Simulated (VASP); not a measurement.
# Au (Pm-3n) in VASP: relaxation of cell and atoms with PBE

Aim: the relaxation of cell and atoms of Au with PBE.

Program: VASP 6.6.1. These are calculated values, not measurements. Logs are shortened: lines on timing, memory, paths and dates and some standing lists are left out, and cuts for length are marked.

## 1. The cell of the first run

The structure is cubic, space group Pm-3n (No. 223). Conventional cell: a = 5.279 Å, b = 5.279 Å, c = 5.279 Å, α = 90.00°, β = 90.00°, γ = 90.00°. Within 3.9 Å of Au (site symmetry m-3) lie 12 Au at 2.95 Å. Au (site symmetry -4m2) has 14 Au at 2.64 to 3.23 Å within 3.5 Å.

## 2. Relaxation of cell and atoms, PBE

INCAR

```
SYSTEM = Au
PREC = Accurate
ENCUT = 600
EDIFF = 1E-6
ISMEAR = 0
SIGMA = 0.1
LREAL = .False.
LASPH = .True.
NELM = 60
ALGO = Fast
ISIF = 3
LWAVE = .False.
LCHARG = .False.
GGA = PE
IBRION = 2
NSW = 100
EDIFFG = -0.01
```

KPOINTS

```
Automatic mesh
0
Gamma
  8 8 8
  0 0 0
```

POSCAR

```
Au
1.0
    5.2790342348      0.0000000000      0.0000000000
    0.0000000000      5.2790342348      0.0000000000
    0.0000000000      0.0000000000      5.2790342348
Au
8
Direct
    0.5000000000      0.5000000000      0.5000000000
    0.0000000000      0.0000000000      0.0000000000
    0.2500000000      0.0000000000      0.5000000000
    0.5000000000      0.2500000000      0.0000000000
    0.5000000000      0.7500000000      0.0000000000
    0.7500000000      0.0000000000      0.5000000000
    0.0000000000      0.5000000000      0.7500000000
    0.0000000000      0.5000000000      0.2500000000
```

Potentials or basis: VASP PAW PBE potentials, release 64 (Au).

Started as:

```bash
cat potpaw_PBE.64/Au/POTCAR > POTCAR
mpirun -np 1 vasp_std > vasp.out
```

OUTCAR:

```text
SYSTEM = Au
   PREC = Accurate
   ENCUT = 600
   EDIFF = 1E-6
   ISMEAR = 0
   LREAL = .False.
   LASPH = .True.
   NELM = 60
   ISIF = 3
   GGA = PE
   IBRION = 2
   NSW = 100
   EDIFFG = -0.01

 ion  position               nearest neighbor table
   1  0.500  0.500  0.500-   3 2.95   4 2.95   5 2.95   6 2.95   7 2.95   8 2.95   4 2.95   5 2.95
                             3 2.95   6 2.95   7 2.95   8 2.95
   2  0.000  0.000  0.000-   3 2.95   4 2.95   5 2.95   6 2.95   7 2.95   8 2.95   3 2.95   6 2.95
                             7 2.95   8 2.95   4 2.95   5 2.95
   3  0.250  0.000  0.500-   6 2.64   6 2.64   1 2.95   2 2.95   1 2.95   2 2.95   8 3.23   7 3.23
                             8 3.23   7 3.23   4 3.23   5 3.23   4 3.23   5 3.23
   4  0.500  0.250  0.000-   5 2.64   5 2.64   1 2.95   1 2.95   2 2.95   2 2.95   8 3.23   7 3.23
                             7 3.23   8 3.23   6 3.23   3 3.23   3 3.23   6 3.23
   5  0.500  0.750  0.000-   4 2.64   4 2.64   1 2.95   1 2.95   2 2.95   2 2.95   8 3.23   7 3.23
                             7 3.23   8 3.23   6 3.23   3 3.23   3 3.23   6 3.23
   6  0.750  0.000  0.500-   3 2.64   3 2.64   1 2.95   2 2.95   1 2.95   2 2.95   8 3.23   7 3.23
                             8 3.23   7 3.23   5 3.23   4 3.23   4 3.23   5 3.23
   7  0.000  0.500  0.750-   8 2.64   8 2.64   1 2.95   2 2.95   2 2.95   1 2.95   3 3.23   4 3.23
                             5 3.23   3 3.23   6 3.23   6 3.23   4 3.23   5 3.23
   8  0.000  0.500  0.250-   7 2.64   7 2.64   1 2.95   2 2.95   2 2.95   1 2.95   3 3.23   4 3.23
                             5 3.23   3 3.23   6 3.23   6 3.23   4 3.23   5 3.23

  LATTYP: Found a simple cubic cell.
 ALAT       =     5.2790342348

  Lattice vectors:

 A1 = (   5.2790342348,   0.0000000000,   0.0000000000)
 A2 = (   0.0000000000,   5.2790342348,   0.0000000000)
 A3 = (   0.0000000000,   0.0000000000,   5.2790342348)

Analysis of symmetry for initial positions (statically):
=====================================================================
 Subroutine PRICEL returns:
 Original cell was already a primitive cell.

 Routine SETGRP: Setting up the symmetry group for a
 simple cubic supercell.

 Subroutine GETGRP returns: Found 48 space group operations
 (whereof 24 operations were pure point group operations)
 out of a pool of 48 trial point group operations.

The static configuration has the point symmetry T_h .
 The point group associated with its full space group is O_h .

Analysis of symmetry for dynamics (positions and initial velocities):
=====================================================================
 Subroutine PRICEL returns:
 Original cell was already a primitive cell.

 Routine SETGRP: Setting up the symmetry group for a
 simple cubic supercell.

 Subroutine GETGRP returns: Found 48 space group operations
 (whereof 24 operations were pure point group operations)
 out of a pool of 48 trial point group operations.

The dynamic configuration has the point symmetry T_h .
 The point group associated with its full space group is O_h .

 Subroutine INISYM returns: Found 48 space group operations
 (whereof 24 operations are pure point group operations),
 and found     1 'primitive' translations

----------------------------------------------------------------------------------------

                                     Primitive cell

  volume of cell :     147.1172

  direct lattice vectors                    reciprocal lattice vectors
     5.279034235  0.000000000  0.000000000     0.189428588  0.000000000  0.000000000
     0.000000000  5.279034235  0.000000000     0.000000000  0.189428588  0.000000000
     0.000000000  0.000000000  5.279034235     0.000000000  0.000000000  0.189428588

  length of vectors
     5.279034235  5.279034235  5.279034235     0.189428588  0.189428588  0.189428588

  position of ions in fractional coordinates (direct lattice)
     0.500000000  0.500000000  0.500000000
     0.000000000  0.000000000  0.000000000
     0.250000000  0.000000000  0.500000000
     0.500000000  0.250000000  0.000000000
     0.500000000  0.750000000  0.000000000
     0.750000000  0.000000000  0.500000000
     0.000000000  0.500000000  0.750000000
     0.000000000  0.500000000  0.250000000

  ion indices of the primitive-cell ions
   primitive index   ion index
                 1           1
                 2           2
                 3           3
                 4           4
                 5           5
                 6           6
                 7           7
                 8           8

----------------------------------------------------------------------------------------

 KPOINTS: Automatic mesh

Automatic generation of k-mesh.
 Grid dimensions read from file:
 generate k-points for:    8    8    8

 Generating k-lattice:

  Cartesian coordinates                     Fractional coordinates (reciprocal lattice)
     0.023678573  0.000000000  0.000000000     0.125000000  0.000000000  0.000000000
     0.000000000  0.023678573  0.000000000     0.000000000  0.125000000  0.000000000
     0.000000000  0.000000000  0.023678573     0.000000000  0.000000000  0.125000000

  Length of vectors
     0.023678573  0.023678573  0.023678573

  Shift w.r.t. Gamma in fractional coordinates (k-lattice)
     0.000000000  0.000000000  0.000000000

 Subroutine IBZKPT returns following result:
 ===========================================

 Found     35 irreducible k-points:

 Following reciprocal coordinates:
            Coordinates               Weight
  0.000000  0.000000  0.000000      1.000000
  0.125000  0.000000  0.000000      6.000000
  0.250000  0.000000  0.000000      6.000000
  0.375000  0.000000  0.000000      6.000000
  0.500000  0.000000  0.000000      3.000000
  0.125000  0.125000  0.000000     12.000000
[... 16 lines left out ...]
  0.375000  0.375000  0.125000     24.000000
  0.500000  0.375000  0.125000     24.000000
 [... further k-points ...]
   k-points           NKPTS =     35   k-points in BZ     NKDIM =     35   number of bands    NBANDS=     52
   number of dos      NEDOS =    301   number of ions     NIONS =      8
   total plane-waves  NPLWV =  74088
   dimension x,y,z NGX =    42 NGY =   42 NGZ =   42
   dimension x,y,z NGXF=    84 NGYF=   84 NGZF=   84
   ions per type =               8
   NGX,Y,Z   is equivalent  to a cutoff of  13.23, 13.23, 13.23 a.u.
   NGXF,Y,Z  is equivalent  to a cutoff of  26.45, 26.45, 26.45 a.u.
 SYSTEM =  Au
   PREC   = accura    normal or accurate (medium, high low for compatibility)
   ISTART =      0    job   : 0-new  1-cont  2-samecut
   ICHARG =      2    charge: 1-file 2-atom 10-const
   ISPIN  =      1    spin polarized calculation?
   LNONCOLLINEAR =      F non collinear calculations
   LSORBIT =      F    spin-orbit coupling
   LASPH  =      T    aspherical Exc in radial PAW
   ENCUT  =  600.0 eV  44.10 Ry    6.64 a.u.  10.54 10.54 10.54*2*pi/ulx,y,z
   NELM   =     60;   NELMIN=  2; NELMDL= -5     # of ELM steps
   EDIFF  = 0.1E-05   stopping-criterion for ELM
   LREAL  =      F    real-space projection
   EDIFFG = -.1E-01   stopping-criterion for IOM
   NSW    =    100    number of steps for IOM
   IBRION =      2    ionic relax: 0-MD 1-quasi-New 2-CG
   NFREE  =      1    steps in history (QN), initial steepest desc. (CG)
   ISIF   =      3    stress and relaxation
   ISYM   =      2    0-nonsym 1-usesym 2-fastsym
   POTIM  = 0.5000    time-step for ionic-motion
   TEBEG  =    0.0;   TEEND  =   0.0 temperature during run
   PSTRESS=    0.0 pullay stress
   NELECT =      88.0000    total number of electrons
   NUPDOWN=      -1.0000    fix difference up-down
   EMIN   =  10.00;   EMAX   =-10.00  energy-range for DOS
   EFERMI =   0.00;   METHOD = LEGACY
   ISMEAR =     0;   SIGMA  =   0.10  broadening in eV -4-tet -1-fermi 0-gaus
   EFERMI_NEDOS =   21; number of points for ismear=-14 and -15
   IALGO  =     68    algorithm
   IMIX   =      4    mixing-type and parameters
     AMIX     =   0.40;   BMIX     =  1.00
     AMIX_MAG =   1.60;   BMIX_MAG =  1.00
  volume/ion in A,a.u.               =      18.39       124.10
  Fermi-wavevector in a.u.,A,eV,Ry     =   1.379371  2.606634 25.887338  1.902666
  Thomas-Fermi vector in A             =   2.504347
   LORBIT       =      0    0 simple, 1 ext, 2 COOP (PROOUT), +10 PAW based schemes
   GGA     = PE    functional components
   LHFCALC =     F    Hartree Fock is set to
   AEXX    =    0.0000 exact exchange contribution
   IVDW    =     0    specifies the selected vdW correction
   LEPSILON=     F    determine dielectric tensor
   LRPA    =     F    only Hartree local field effects (RPA)
 conjugate gradient relaxation of ions
 non-spin polarized calculation
 RMM-DIIS sequential band-by-band and
 Gauss-broadening in eV      SIGMA  =   0.10
  energy-cutoff  :      600.00
  volume of cell :      147.12
 maximum number of plane-waves:      4945
   NGX = 21   NGY = 21   NGZ = 21

--------------------------------------- Ionic step        1  -------------------------------------------

 number of electron      88.0000043 magnetization

 Free energy of the ion-electron system (eV)
  ---------------------------------------------------
  ext. energy  EPLUGINS =         0.00000000
  ---------------------------------------------------
  free energy    TOTEN  =       -24.78667826 eV

  energy without entropy =      -24.77250277  energy(sigma->0) =      -24.77959052

------------------------ aborting loop because EDIFF is reached ----------------------------------------

  FORCE on cell =-STRESS in cart. coord.  units (eV):
  Direction    XX          YY          ZZ          XY          YZ          ZX
  --------------------------------------------------------------------------------------
  -------------------------------------------------------------------------------------
  Total        1.3533924      1.3533924      1.3533924     -0.0000000     -0.0000000     -0.0000000
  in kB       14.7390974     14.7390974     14.7390974     -0.0000000     -0.0000000     -0.0000000
  external PRESSURE =      14.7390974 kB  Pullay stress =       0.0000000 kB
[... 69 lines left out ...]
  energy  without entropy=      -24.7696364748  energy(sigma->0) =      -24.77683786

--------------------------------------- Ionic step        3  -------------------------------------------

 number of electron      88.0000035 magnetization

 Free energy of the ion-electron system (eV)
  ---------------------------------------------------
  ext. energy  EPLUGINS =         0.00000000
  ---------------------------------------------------
  free energy    TOTEN  =       -24.79421609 eV

  energy without entropy =      -24.77993604  energy(sigma->0) =      -24.78707606

 E-fermi :   8.0889     XC(G=0): -12.1819

 val. band max:        8.0447904193   @ k =   0.3750   0.2500   0.1250
 cond. band min:       8.1136561854   @ k =   0.3750   0.2500   0.1250
 fundamental gap:      0.0688657661
 Fermi energy:         8.0888892690

 k-point     1 :       0.0000    0.0000    0.0000
  band No.  band energies     occupation
      1      -0.9227      2.00000
      2       1.2002      2.00000
      3       1.2002      2.00000
      4       2.2094      2.00000
      5       2.2251      2.00000
      6       2.4657      2.00000
[... 1309 lines left out ...]
     51      13.8522      0.00000
     52      14.0462      0.00000

 [... further k-points ...]

------------------------ aborting loop because EDIFF is reached ----------------------------------------

  FORCE on cell =-STRESS in cart. coord.  units (eV):
  Direction    XX          YY          ZZ          XY          YZ          ZX
  --------------------------------------------------------------------------------------
  -------------------------------------------------------------------------------------
  Total        0.0375619      0.0375619      0.0375619     -0.0000000      0.0000000     -0.0000000
  in kB        0.4045154      0.4045154      0.4045154     -0.0000000      0.0000000     -0.0000000
  external PRESSURE =       0.4045154 kB  Pullay stress =       0.0000000 kB
[... 23 lines left out ...]
  FREE ENERGIE OF THE ION-ELECTRON SYSTEM (eV)
  ---------------------------------------------------
  free  energy   TOTEN  =       -24.7942160907 eV

  energy  without entropy=      -24.7799360383  energy(sigma->0) =      -24.78707606

 reached required accuracy - stopping structural energy minimisation
```

Wall time 9.3 min (1 thread of Intel Xeon Platinum 8375C at 2.90GHz (Ice Lake), shared host); peak memory 0.41 GiB.

What came out:

```
Free energy                           : -24.7942 eV
Relaxed volume                        : 18.60 Å³/atom
Relaxed cell                          : a = 5.299 Å, b = 5.299 Å, c = 5.299 Å, α = 90.00°, β = 90.00°, γ = 90.00°
Space group after relaxing (to 0.1 Å) : Pm-3n (No. 223)
Energy gained by relaxing             : 0.9 meV/atom
Ionic steps                           : 3
Pressure after relaxing               : 0.0 GPa
Band gap on the k mesh                : zero (bands 44 and 45 overlap by 2.18 eV)
```

The path:
| step | energy change (eV) | largest force (eV/Å) | pressure (GPa) | volume (Å³) |
| --- | --- | --- | --- | --- |
| 1 | 0.0000 | 0.0000 | 1.47 | 147.12 |
| 2 | 0.0026 | 0.0000 | -1.61 | 150.75 |
| 3 | -0.0075 | 0.0000 | 0.04 | 148.77 |

Final structure:
```
CELL_PARAMETERS angstrom
5.29876 0.00000 0.00000
0.00000 5.29876 0.00000
0.00000 0.00000 5.29876
ATOMIC_POSITIONS crystal
Au 0.50000 0.50000 0.50000
Au 0.00000 0.00000 0.00000
Au 0.25000 0.00000 0.50000
Au 0.50000 0.25000 0.00000
Au 0.50000 0.75000 0.00000
Au 0.75000 0.00000 0.50000
Au 0.00000 0.50000 0.75000
Au 0.00000 0.50000 0.25000
```

Levels at points of the mesh, in eV from the Fermi level:
```
           k point  band 42  band 43  band 44  band 45  band 46  band 47
(0.00, 0.00, 0.00)     0.52     0.52     0.52     0.88     0.88     1.01
(0.50, 0.00, 0.00)    -1.50     0.89     0.89     1.24     1.24     1.82
(0.50, 0.50, 0.00)    -1.77    -1.77    -1.37     1.24     1.44     3.06
(0.50, 0.50, 0.50)    -1.26    -1.26    -1.26    -1.26    -1.26    -0.94
```

Caveat: spin-orbit coupling is left out, which moves the levels of the heavy elements.

The gap in the log of VASP goes by the Fermi energy; the results here count the filled bands.